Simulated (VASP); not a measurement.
## TiB2: electric field gradients with PBEsol

TiB2:

```
CELL_PARAMETERS angstrom
3.02920 0.00000 0.00000
-1.51460 2.62336 0.00000
0.00000 0.00000 3.22840
ATOMIC_POSITIONS crystal
Ti 0.00000 0.00000 0.00000
B 0.33333 0.66667 0.50000
B 0.66667 0.33333 0.50000
```

```
Program                : VASP 6.6.1
Task                   : electric field gradients
Functional             : PBEsol
Potentials or basis    : VASP PAW PBE potentials, release 64 (Ti_sv, B)
Cutoff                 : 420 eV
k mesh                 : 20 × 20 × 17
Occupations            : fermi-dirac, width 0.05 eV
Spin                   : no spin polarisation
Dipole correction      : no
Further INCAR settings : ALGO = Normal; EDIFF = 1e-08; NBANDS = 16
```

- Pressure: -5.0 GPa
- Band gap on the k mesh: zero (bands 9 and 10 overlap by 0.54 eV)
- Largest electric field gradient by atom: Ti +18.7; B +4.7 V/Å²

Stress tensor (GPa, compression positive):
```
-4.03  0.00  0.00
 0.00 -4.03  0.00
 0.00  0.00 -6.92
```

Levels at points of the mesh, in eV from the Fermi level:
| k point | band 5 | band 6 | band 7 | band 8 | band 9 | band 10 | band 11 | band 12 | band 13 | band 14 |
| --- | --- | --- | --- | --- | --- | --- | --- | --- | --- | --- |
| (0.00, 0.00, 0.00) | -13.50 | -2.63 | -2.63 | -2.34 | -2.18 | 1.86 | 1.86 | 3.65 | 3.65 | 5.73 |
| (0.50, 0.00, 0.00) | -9.39 | -9.22 | -3.28 | -3.26 | -2.32 | 1.30 | 2.73 | 3.20 | 3.35 | 7.39 |

Electric field gradients, principal values (V/Å²):
| atom | least | middle | greatest (by size) |
| --- | --- | --- | --- |
| 1 Ti | -9.338 | -9.342 | 18.680 |
| 2 B | -2.330 | -2.330 | 4.660 |
| 3 B | -2.330 | -2.330 | 4.660 |

Run time: 100 s on 1 thread of Intel Xeon 8481C (shared host), peak memory 0.23 GiB.

Caveat: the cell stands under tension; without QUAD_EFG the Cq values of the log hold for a quadrupole moment of 1 mb, not for the nuclei; the PAW data sets were made with another functional, which shifts forces and pressure a little.
